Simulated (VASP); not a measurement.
**YRe3: single point with PBE**

The system is YRe3.

```
Y Re
1.0
     4.11436    0.00000    0.00000
     0.00000    4.11436    0.00000
     0.00000    0.00000    4.11436
Y Re
1 3
Direct
  0.00000 0.00000 0.00000
  0.00000 0.50000 0.50000
  0.52917 0.50000 0.00000
  0.50000 0.00000 0.50000
```

This cell differs from its parent crystal: atom 3 (Re) moved 0.12 Å along x.

```json
{
  "Program": "VASP 6.6.1",
  "Task": "single point",
  "Functional": "PBE",
  "Potentials or basis": "VASP PAW PBE potentials, release 64 (Y_sv, Re)",
  "Cutoff": "520 eV",
  "k mesh": "8 × 8 × 8",
  "Occupations": "gaussian, width 0.05 eV",
  "Spin": "no spin polarisation",
  "Dipole correction": "no",
  "Further INCAR settings": "ALGO = Fast; EDIFF = 1e-06; NBANDS = 24"
}
```

The pressure is 0.1 GPa, the largest force is 1.062 eV/Å and the band gap on the k mesh is zero (bands 16 and 17 overlap by 2.09 eV).

Forces in eV/Å, atoms in the order of the input:
```
Y    1.062  0.000  0.000
Re  -0.028  0.000  0.000
Re  -0.465  0.000  0.000
Re  -0.570  0.000  0.000
```

Stress tensor (GPa, compression positive):
```
-1.25  0.00  0.00
 0.00  1.23  0.00
 0.00  0.00  0.35
```

Levels at points of the mesh, in eV from the Fermi level:
```csv
k point,band 14,band 15,band 16,band 17,band 18,band 19
"(0.00, 0.00, 0.00)",-0.55,1.66,1.74,2.98,3.41,3.42
"(0.50, 0.00, 0.00)",-1.65,-0.78,-0.25,0.38,0.59,0.60
"(0.00, 0.50, 0.00)",-1.77,-0.64,-0.28,0.25,0.60,0.65
"(0.00, 0.00, 0.50)",-1.74,-0.61,-0.26,0.28,0.64,0.66
"(0.50, 0.50, 0.00)",-1.54,-1.37,-0.36,-0.13,0.03,0.10
"(0.00, 0.50, 0.50)",-1.58,-1.55,-0.39,-0.16,-0.02,0.02
"(0.50, 0.00, 0.50)",-1.57,-1.54,-0.49,-0.09,-0.02,0.13
"(0.50, 0.50, 0.50)",-0.72,-0.04,0.05,0.11,1.74,1.75
```

Wall time 2.9 min on 1 thread of Intel(R) Xeon(R) 6975P-C (Granite Rapids) (shared host), peak memory 0.35 GiB.

Caveat: the cell differs from its parent crystal (atom 3 (Re) moved 0.12 Å along x); spin-orbit coupling is left out, which moves the levels of the heavy elements; forces of over 1 eV/Å act on the atoms, so gaps and moduli don't describe the material at rest.
